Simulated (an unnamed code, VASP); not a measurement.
# One calculation of TiC, two programs

```
Ti C
1.0
     0.00000    2.14669    2.14669
     2.14669    0.00000    2.14669
     2.14669    2.14669    0.00000
Ti C
1 1
Direct
  0.99197 0.99581 0.01870
  0.50803 0.50419 0.48130
```

Change from the starting cell: all atoms moved at random, sigma 0.05 Å a component.

Alike in both runs: task single point; functional PBEsol; k mesh 14 × 14 × 14; occupations gaussian, width 0.15 eV; no spin polarisation.

|  | VASP | unnamed code |
| --- | --- | --- |
| version | VASP 6.6.1 | unnamed code |
| potentials or method | VASP PAW PBE potentials, release 64 (Ti_sv, C) | scalar-relativistic, plane waves, PAW |
| plane-wave cutoff (eV) | 600 | 420 |
| valence electrons in the cell | 16 | 16 |

|  | VASP | unnamed code | unnamed code less VASP |
| --- | --- | --- | --- |
| gap on the k mesh at the Fermi level (eV) | none | none | - |
| pressure (GPa) | 1.3 | 1.1 | -0.18 |
| traceless stress, the component that is largest in VASP (GPa) | 0.73 | 0.73 | -0.001 |
| rms of the force components (eV/Å) | 0.527 | 0.526 | -0.0007 |

VASP's potentials were made for PBE, not for PBEsol. Atom by atom the forces differ by 0.001 eV/Å (rms over components). A gap of «none» marks a metal or a gap that the smearing closes.

Cost of the runs:

- unnamed code: 14 s of wall time on 1 thread of an Intel Xeon 6975P-C (Granite Rapids), started by `dft run input.yaml --threads 1 --pin off --max-ram 2560MiB --backend cpu --events-out ev --progress --plain --runs-dir out`.

Each time is that of a single run on a host shared with other jobs, which can slow it. A run may also have computed things that aren't shown. The unnamed code was a development build.
